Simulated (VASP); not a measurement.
A run of VASP 6.6.1:

File INCAR:

```
PREC = Accurate
ENCUT = 600
EDIFF = 1E-6
ISMEAR = 0
SIGMA = 0.02
LREAL = False
LASPH = True
NELM = 120
ALGO = Normal
ISIF = 2
LWAVE = False
LCHARG = True
GGA = PE
LELF = True
LVHAR = True
NBANDS = 11
GGA_COMPAT = False
```

KPOINTS

```
Automatic mesh
0
Gamma
  8 8 8
```

POSCAR

```
MgSe
1.0
    0.0000000000      2.9047323640      2.9047323640
    2.9047323640      0.0000000000      2.9047323640
    2.9047323640      2.9047323640      0.0000000000
Mg Se
1 1
Direct
    0.0000000000      0.0000000000      0.0000000000
    0.2500000000      0.2500000000      0.2500000000
```

Potentials or basis: VASP PAW PBE potentials, release 64 (Mg, Se).

The run is started by

```bash
$ cat potpaw_PBE.64/Mg/POTCAR potpaw_PBE.64/Se/POTCAR > POTCAR
$ mpirun -np 1 vasp_std > vasp.out
```

Hardware: 1 thread of AMD EPYC 9R45 96-Core Processor (Zen 5) (shared host).

Problem. Estimate the wall time of this run.

Solution. Wall time 11 s on 1 thread of AMD EPYC 9R45 96-Core Processor (Zen 5), with other jobs on the host, peak memory 0.18 GiB. Counts: scf iterations 13, k points 29.
